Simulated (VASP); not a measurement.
**NbAl2: relaxation of cell and atoms with PBE**

Crystal: NbAl2.

```xyz
3
Lattice="3.5846 0.0000 0.0000 -1.7923 3.1043 0.0000 0.0000 0.0000 3.8704" Properties=species:S:1:pos:R:3 pbc="T T T"
Al    0.0000    2.0696    1.9352
Al    1.7923    1.0348    1.9352
Nb    0.0000    0.0000    0.0000
```

```
Program                : VASP 6.6.1
Task                   : relaxation of cell and atoms
Functional             : PBE
Potentials or basis    : VASP PAW PBE potentials, release 64 (Al, Nb_sv)
Cutoff                 : 500 eV
k mesh                 : 6 × 6 × 4
Occupations            : gaussian, width 0.1 eV
Spin                   : no spin polarisation
Dipole correction      : no
Further INCAR settings : ALGO = Normal; EDIFF = 1e-07; IBRION = 2; EDIFFG = -0.04; NSW = 90; ISIF = 3
```

```
Relaxed volume                        : 16.27 Å³/atom
Relaxed cell                          : a = 4.414 Å, b = 4.414 Å, c = 2.894 Å, α = 90.00°, β = 90.00°, γ = 120.00°
Space group after relaxing (to 0.1 Å) : P6/mmm (No. 191)
Pressure after relaxing               : 0.1 GPa
Band gap on the k mesh                : zero (an odd number of electrons rules out a gap without spin polarisation)
```

Stress tensor (GPa, compression positive):
```
 0.36  0.00  0.00
 0.00  0.36  0.00
 0.00  0.00 -0.31
```

Final structure:
```
Al Nb
1.0
     4.41368    0.00000    0.00000
    -2.20684    3.82236    0.00000
     0.00000    0.00000    2.89391
Al Nb
2 1
Direct
  0.33333 0.66667 0.50000
  0.66667 0.33333 0.50000
  0.00000 0.00000 0.00000
```

Levels at points of the mesh, in eV from the Fermi level:
```
           k point  band 8  band 9  band 10  band 11  band 12  band 13
(0.00, 0.00, 0.00)   -2.42   -0.63     1.07     1.07     2.25     2.25
(0.50, 0.00, 0.00)   -2.79   -0.70    -0.44     1.62     2.10     4.50
(0.00, 0.00, 0.50)   -2.56   -0.86    -0.86     0.92     0.92     2.27
(0.50, 0.00, 0.50)   -3.29   -3.08     0.78     0.81     2.68     3.03
```

It took 4.8 min on 1 thread of Intel Xeon 8481C, on a shared host, peak memory 0.17 GiB.

Caveat: the k points lie up to 0.54 Å⁻¹ apart in the final cell, too coarse for converged energies and pressures of a metal; a cell axis changed by over 15 % at a fixed basis, so the end point is rough.
